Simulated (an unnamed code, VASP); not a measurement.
Two plane-wave programs on MgTe

Contents of POSCAR:

```
MgTe
1.0
    4.5481965800      0.0000000000      0.0000000000
   -2.2740982900      3.9388537800      0.0000000000
    0.0000000000      0.0000000000      7.4048145600
Mg Te
2 2
Direct
    0.3333333300      0.6666666700      0.0043523900
    0.6666666700      0.3333333300      0.5043523900
    0.3333333300      0.6666666700      0.3806476100
    0.6666666700      0.3333333300      0.8806476100
```

File INCAR.step1:

```
SYSTEM = MgTe
ALGO = Normal
EDIFF = 1E-5
EDIFFG = -0.01
ENCUT = 580
GGA = PE
GGA_COMPAT = .FALSE.
IBRION = 2
ISMEAR = -1
LASPH = .TRUE.
LCHARG = .FALSE.
LREAL = .FALSE.
LWAVE = .TRUE.
NELM = 120
NELMIN = 4
NSW = 100
PREC = Accurate
SIGMA = 0.02
```

The input INCAR.step2:

```
SYSTEM = MgTe
ALGO = Normal
EDIFF = 1E-7
EDIFFG = -0.01
ENCUT = 580
GGA_COMPAT = .FALSE.
IBRION = 2
ISIF = 2
ISMEAR = -1
ISTART = 1
LASPH = .TRUE.
LCHARG = .FALSE.
LMIXTAU = .TRUE.
LREAL = .FALSE.
LWAVE = .FALSE.
METAGGA = R2SCAN
NELM = 120
NELMIN = 4
NSW = 50
PREC = Accurate
SIGMA = 0.02
```

KPOINTS

```
k-points
0
G
  6 6 4
  0 0 0
```

Input for the unnamed code:

```yaml
crystal:
  lattice:
    - [4.54819658, 0.0, 0.0]
    - [-2.27409829, 3.93885378, 0.0]
    - [0.0, 0.0, 7.40481456]
  atoms:
    - { symbol: Mg, position: [0.33333333, 0.66666667, 0.00435239] }
    - { symbol: Mg, position: [0.66666667, 0.33333333, 0.50435239] }
    - { symbol: Te, position: [0.33333333, 0.66666667, 0.38064761] }
    - { symbol: Te, position: [0.66666667, 0.33333333, 0.88064761] }
  symmetry: { tolerance: 0.0003 }
hamiltonian:
  xc: r2scan
  pseudopotentials: { kind: paw, paw: { folder: soft_1 } }
basis:
  ecutwfc: 500
magnetization:
  spin_polarized: false
scf:
  occupations: { method: fermi_dirac, width: 0.02 }
kpoints:
  mp_grid: { grid: [6, 6, 4], shift: [0, 0, 0] }
  band_path:
    path:
      - [0.0, 0.0, 0.0]
      - [0.5, 0.0, 0.0]
      - [0.33333333, 0.33333333, 0.0]
      - [0.0, 0.0, 0.0]
      - [0.0, 0.0, 0.5]
      - [0.5, 0.0, 0.5]
      - [0.33333333, 0.33333333, 0.5]
      - [0.0, 0.0, 0.5]
      - [0.5, 0.0, 0.5]
      - [0.5, 0.0, 0.0]
      - [0.33333333, 0.33333333, 0.5]
    npoints: 7
output:
  forces: true
  stress: true
  eigenvalues: true
  write_potential: true
  elf: true
  volumetric_format: npy
  dos: { e_range: [-12, 8], de: 0.05 }
relax:
  max_steps: 30
```

Alike in both runs: task relaxation of the atoms; functional r2SCAN; k mesh 6 × 6 × 4; occupations fermi-dirac, width 0.02 eV; no spin polarisation.

```csv
,VASP,unnamed code
version,VASP 6.6.1,unnamed code
potentials or method,"VASP PAW PBE potentials, release 64 (Mg, Te)",PAW plane waves
plane-wave cutoff (eV),580,500
valence electrons in the cell,16,52
```

```csv
,VASP,unnamed code,unnamed code less VASP
"gap on the k mesh at the Fermi level, each at its own relaxed structure (eV)",3.24,3.26,+0.019
```

VASP's potentials were made for PBE, not for r2SCAN. VASP's potentials hold 16 valence electrons a cell and the unnamed code's 52, so a difference there can come from the potentials and not from the codes. The unnamed code's warnings: stress scf threshold loose.

Neither program's run includes spin-orbit coupling. Noted on VASP's run: the relaxation stopped at its first step, so nothing moved.

How long it took:

|  | unnamed code | VASP |
| --- | --- | --- |
| wall time | 41 s | not given |
| run on | 2 threads | 1 core |
| processor | Intel Xeon Platinum 8259CL (Skylake/Cascade Lake) | Intel Xeon Platinum 8488C (Sapphire Rapids) |
| launch command | `dft run input.yaml --threads 2 --pin off --max-ram 5632MiB --backend cpu --events-out ev --progress --plain --runs-dir out` | `mpirun -np 1 vasp_std > vasp.out` |

Each time is that of a single run on a host shared with other jobs, which can slow it. The unnamed code's time covers its whole relaxation, of 2 steps. The unnamed code was a development build.
